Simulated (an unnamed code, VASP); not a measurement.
# Co in VASP and in the unnamed code

The input INCAR:

```
SYSTEM = Co
PREC     = Accurate       ! precision mode
ENCUT    = 520            ! plane-wave cutoff, eV
EDIFF    = 1E-6           ! SCF threshold, eV
ISMEAR   = -1             ! smearing method
SIGMA    = 0.05           ! smearing width, eV
LREAL    = .FALSE.        ! projectors in reciprocal space
LASPH    = .TRUE.         ! aspherical terms in the spheres
NELM     = 150            ! most SCF steps
ALGO     = Fast           ! electronic algorithm
ISIF     = 2              ! what is computed and relaxed
LWAVE    = .FALSE.        ! write WAVECAR
LCHARG   = .FALSE.        ! write CHGCAR
ISPIN    = 2              ! spin polarisation
MAGMOM   = 2 2            ! initial moments
LORBIT   = 11             ! projections on sites
LMAXMIX  = 4              ! l up to which the mixer works
NBANDS   = 20             ! bands
```

Contents of KPOINTS:

```
regular mesh
0
G
  12 12 7
  0 0 0
```

Contents of POSCAR:

```
Co
1.0
    2.4873648738      0.0000000000      0.0000000000
   -1.2436824369      2.1541211692      0.0000000000
    0.0000000000      0.0000000000      4.0632895034
Co
2
Direct
    0.3333333333      0.6666666667      0.7401390000
    0.6666666667      0.3333333333      0.2598610000
```

Contents of input.yaml:

```yaml
crystal:
  lattice:
    - [2.4873648738, 0.0, 0.0]
    - [-1.2436824369, 2.1541211692, 0.0]
    - [0.0, 0.0, 4.0632895034]
  atoms:
    - { symbol: Co, position: [0.3333333333, 0.6666666667, 0.740139], spin: 2.0 }
    - { symbol: Co, position: [0.6666666667, 0.3333333333, 0.259861], spin: 2.0 }
kpoints:
  mp_grid: { grid: [12, 12, 7] }
  band_path:
    path:
      - [0.0, 0.0, 0.0]
      - [0.5, 0.0, 0.0]
      - [0.3333333333, 0.3333333333, 0.0]
      - [0.0, 0.0, 0.0]
      - [0.0, 0.0, 0.5]
      - [0.5, 0.0, 0.5]
      - [0.3333333333, 0.3333333333, 0.5]
      - [0.0, 0.0, 0.5]
    npoints: 12
scf:
  occupations: { method: fermi_dirac, width: 0.05 }
hamiltonian:
  xc: lda
  pseudopotentials: { kind: all_electron, lapw: { basis_error: 0.001 } }
magnetization:
  spin_polarized: true
output:
  forces: true
  stress: true
  eigenvalues: true
```

Alike in both runs: functional LDA; k mesh 12 × 12 × 7; occupations fermi-dirac, width 0.05 eV; collinear spin.

|  | VASP | unnamed code |
| --- | --- | --- |
| version | VASP 6.6.1 | unnamed code |
| potentials or method | VASP PAW LDA potentials, release 64 (Co), cutoff 520 eV | all-electron LAPW, scalar-relativistic |
| task | single point | band structure |

|  | VASP | unnamed code | unnamed code less VASP |
| --- | --- | --- | --- |
| gap on the k mesh at the Fermi level (eV) | none | none | - |
| pressure (GPa) | -18.7 | -17.9 | +0.88 |
| traceless stress, the component that is largest in VASP (GPa) | -1.74 | -1.87 | -0.132 |
| rms of the force components (eV/Å) | 0.237 | 0.234 | -0.0023 |
| net moment per atom (μB) | 1.54 | 1.59 | +0.043 |
| size of the moment on the site where the two differ most (μB) | 1.55 | 1.63 | +0.083 |

LDA's correlation is that of Perdew and Zunger in VASP and of Perdew and Wang (1992) in the unnamed code. Site moments also hang on the region over which each program counts them. Atom by atom the forces differ by 0.002 eV/Å (rms over components). A gap of «none» marks a metal or a gap that the smearing closes. The unnamed code ran all-electron here, and VASP with PAW potentials.

Time and hardware:

|  | VASP | unnamed code |
| --- | --- | --- |
| wall time | not given | 33 s |
| run on | 1 core | 2 threads |
| processor | Intel Xeon 8259CL | Arm Neoverse V1 |
| launch command | `mpirun -np 1 vasp_std > vasp.out` | `dft run input.yaml --threads 2 --pin off --max-ram 6144MiB --backend cpu --events-out ev --progress --plain --runs-dir out` |

Each time is that of a single run on a shared host, so it is rough. A time includes anything else that the run computed. The unnamed code was a development build. These times show the scale of the cost.
